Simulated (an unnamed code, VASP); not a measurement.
# Two plane-wave programs on SiRu

```
Ru Si
1.0
    -4.11472    0.00000    4.11495
    -4.11472    0.00000   -4.11495
     0.00000   -5.81927    0.00000
Ru Si
8 8
Direct
  0.52538 0.47463 0.50000
  0.02538 0.97462 0.50000
  0.52538 0.97462 0.50000
  0.02538 0.47463 0.50000
  0.52538 0.97462 0.00000
  0.02538 0.47463 0.00000
  0.52538 0.47463 0.00000
  0.02538 0.97462 0.00000
  0.77538 0.22462 0.25000
  0.27537 0.72462 0.25000
  0.77538 0.22462 0.75000
  0.27537 0.72462 0.75000
  0.27537 0.22462 0.75000
  0.77538 0.72462 0.75000
  0.27537 0.22462 0.25000
  0.77538 0.72462 0.25000
```

Alike in both runs: functional PBEsol; k mesh 6 × 6 × 6; occupations gaussian, width 0.1 eV; no spin polarisation.

The unnamed code relaxed the structure, and its values are those at the end. VASP's run is a single point on that final structure, the one shown.

|  | VASP | unnamed code |
| --- | --- | --- |
| version | VASP 6.6.1 | unnamed code |
| potentials or method | VASP PAW PBE potentials, release 64 (Ru_pv, Si), cutoff 500 eV | scalar-relativistic, plane waves, PAW |
| valence electrons in the cell | 144 | 160 |

VASP gave:

```
gap on the k mesh at the Fermi level (eV) : none
pressure (GPa)                            : 0.2
```

Q: Estimate the unnamed code's values.

A: gap on the k mesh at the Fermi level (eV): none; pressure (GPa): 0.0.

VASP's potentials were made for PBE, not for PBEsol. A gap of «none» marks a metal or a gap that the smearing closes. VASP's potentials hold 144 valence electrons a cell and the unnamed code's 160, so a difference there can come from the potentials and not from the codes.

Run times:

- unnamed code: 5.7 min of wall time on 2 threads of an AMD EPYC (Zen 3), started by `dft run input.yaml --threads 2 --pin off --max-ram 5120MiB --backend cpu --events-out ev --progress --plain --runs-dir out`.

Each run was timed once on a shared host, so it is rough. The unnamed code's time covers its whole relaxation, of 4 steps. The unnamed code was a development build.
